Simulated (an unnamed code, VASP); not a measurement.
# In in VASP and in the unnamed code

```xyz
3
Lattice="1.6529 0.9543 8.2075 -1.6529 0.9543 8.2075 0.0000 -1.9087 8.2075" Properties=species:S:1:pos:R:3 pbc="T T T"
In    0.0000    0.0000    0.0000
In    0.0000    0.0000   19.1565
In    0.0000    0.0000    5.4659
```

Change from the starting cell: equal xx and yy strain of -1 %.

Alike in both runs: task single point; functional PBE; k mesh 14 × 14 × 14; occupations fermi-dirac, width 0.05 eV; no spin polarisation.

|  | VASP | unnamed code |
| --- | --- | --- |
| version | VASP 6.6.1 | unnamed code |
| potentials or method | VASP PAW PBE potentials, release 64 (In_d), cutoff 520 eV | all-electron LAPW, scalar-relativistic |

|  | VASP | unnamed code | unnamed code less VASP |
| --- | --- | --- | --- |
| pressure (GPa) | 2.6 | 2.6 | +0.04 |
| traceless stress, the component that is largest in VASP (GPa) | 0.19 | 0.19 | 0.000 |
| rms of the force components (eV/Å) | 0.011 | 0.011 | -0.0002 |

Atom by atom the forces differ by 0.000 eV/Å (rms over components). The unnamed code ran all-electron here, and VASP with PAW potentials.

How long it took:

|  | VASP | unnamed code |
| --- | --- | --- |
| wall time | not given | 101 s |
| run on | 1 core | 1 thread |
| processor | Intel Xeon 8259CL | Intel Xeon Platinum 8488C (Sapphire Rapids) |
| launch command | `mpirun -np 1 vasp_std > vasp.out` | `dft run input.yaml --threads 1 --pin off --max-ram 6144MiB --backend cpu --events-out ev --progress --plain --runs-dir out` |

Each time is that of a single run on a host shared with other jobs, which can slow it. A run may also have computed things that aren't shown. The unnamed code was a development build.
